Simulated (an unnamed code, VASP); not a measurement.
# Cu: VASP beside the unnamed code

INCAR

```
PREC     = Accurate       # precision mode
ENCUT    = 520            # plane-wave cutoff, eV
EDIFF    = 1E-6           # SCF threshold, eV
ISMEAR   = 0              # smearing method
SIGMA    = 0.15           # smearing width, eV
LREAL    = False          # projectors in reciprocal space
LASPH    = True           # aspherical terms in the spheres
NELM     = 80             # most SCF steps
ALGO     = Fast           # electronic algorithm
ISIF     = 2              # what is computed and relaxed
LWAVE    = False          # write WAVECAR
LCHARG   = False          # write CHGCAR
GGA      = PS             # functional
NBANDS   = 12             # bands
```

Contents of KPOINTS:

```
Automatic mesh
0
Gamma
  24 24 24
```

The input POSCAR:

```
Cu
1.0
   -1.4427933200      1.4599943381      1.3941163665
    1.4427933200     -1.4255923019      1.3580465335
    1.4427933200      1.4255923019     -1.3580465335
Cu
1
Direct
    0.0000000000      0.0000000000      0.0000000000
```

Input for the unnamed code:

```yaml
crystal:
  lattice:
    - [-1.44279332, 1.4599943381, 1.3941163665]
    - [1.44279332, -1.4255923019, 1.3580465335]
    - [1.44279332, 1.4255923019, -1.3580465335]
  atoms:
    - { symbol: Cu, position: [0.0, 0.0, 0.0] }
basis:
  ecutwfc: 420
kpoints:
  mp_grid: { grid: [24, 24, 24] }
hamiltonian:
  xc: pbesol
scf:
  occupations: { method: gaussian, width: 0.15 }
output:
  forces: true
  stress: true
  eigenvalues: true
```

Change from the starting cell: strain +0.0250 x Voigt [0, 0, 0, 1, 0, 0], atoms carried along.

Alike in both runs: task single point; functional PBEsol; k mesh 24 × 24 × 24; occupations gaussian, width 0.15 eV; no spin polarisation.

|  | VASP | unnamed code |
| --- | --- | --- |
| version | VASP 6.6.1 | unnamed code |
| potentials or method | VASP PAW PBE potentials, release 64 (Cu) | scalar-relativistic, plane waves, PAW |
| plane-wave cutoff (eV) | 520 | 420 |
| valence electrons in the cell | 11 | 19 |

The unnamed code gave:

* gap on the k mesh at the Fermi level (eV): none
* pressure (GPa): -1.3
* traceless stress, the component that is largest in VASP (GPa): -2.46

Q: Estimate VASP's values.

A: gap on the k mesh at the Fermi level (eV): none; pressure (GPa): -0.5; traceless stress, the component that is largest in VASP (GPa): -2.41.

VASP's potentials were made for PBE, not for PBEsol. A gap of «none» marks a metal or a gap that the smearing closes. VASP's potentials hold 11 valence electrons a cell and the unnamed code's 19, so a difference there can come from the potentials and not from the codes.

Time and hardware:

- unnamed code: 16 s of wall time on 1 thread of an Intel Xeon 6975P-C (Granite Rapids), started by `dft run input.yaml --threads 1 --pin off --max-ram 2560MiB --backend cpu --events-out ev --progress --plain --runs-dir out`.

Each time is that of a single run on a shared host, so it is rough. A time includes anything else that the run computed. The unnamed code was a development build.
